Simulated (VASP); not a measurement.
Set up this calculation in VASP 6.6.1, as the native input.

- Task: single point
- Functional: LDA
- Potentials or basis: VASP PAW LDA potentials, release 64 (Si, C)
- Cutoff: 600 eV
- k mesh: 10 × 10 × 10
- Occupations: gaussian, width 0.01 eV
- Spin: no spin polarisation
- Dipole correction: no
- Further INCAR settings: ALGO = Normal; EDIFF = 1e-06; NBANDS = 11

The structure of SiC lies in POSCAR:

```
SiC
1.0
    0.0000000000      2.1428393703      2.1428393703
    2.1428393703      0.0000000000      2.1428393703
    2.1428393703      2.1428393703      0.0000000000
Si C
1 1
Direct
    0.0000000000      0.0000000000      0.0000000000
    0.2500000000      0.2500000000      0.2500000000
```

These files were run (other wordings do the same):

INCAR

```
ALGO = Normal
EDIFF = 1E-6
ENCUT = 600
GGA_COMPAT = F
ISIF = 2
ISMEAR = 0
LASPH = T
LCHARG = F
LREAL = F
LWAVE = F
NBANDS = 11
NELM = 120
PREC = Accurate
SIGMA = 0.01
```

KPOINTS

```
k-points
0
Gamma
  10 10 10
```

Potentials or basis: VASP PAW LDA potentials, release 64 (Si, C).

The run is started by

```console
$ cat potpaw_LDA.64/Si/POTCAR potpaw_LDA.64/C/POTCAR > POTCAR
$ mpirun -np 1 vasp_std > vasp.out
```

Results of the run:

The pressure is 7.6 GPa. The band gap on the k mesh is 1.26 eV (least direct gap 4.55 eV).

Caveat: the cell stands under pressure.

Wall time 5.9 s on 1 thread of Intel Xeon 8481C (shared host), peak memory 0.13 GiB.
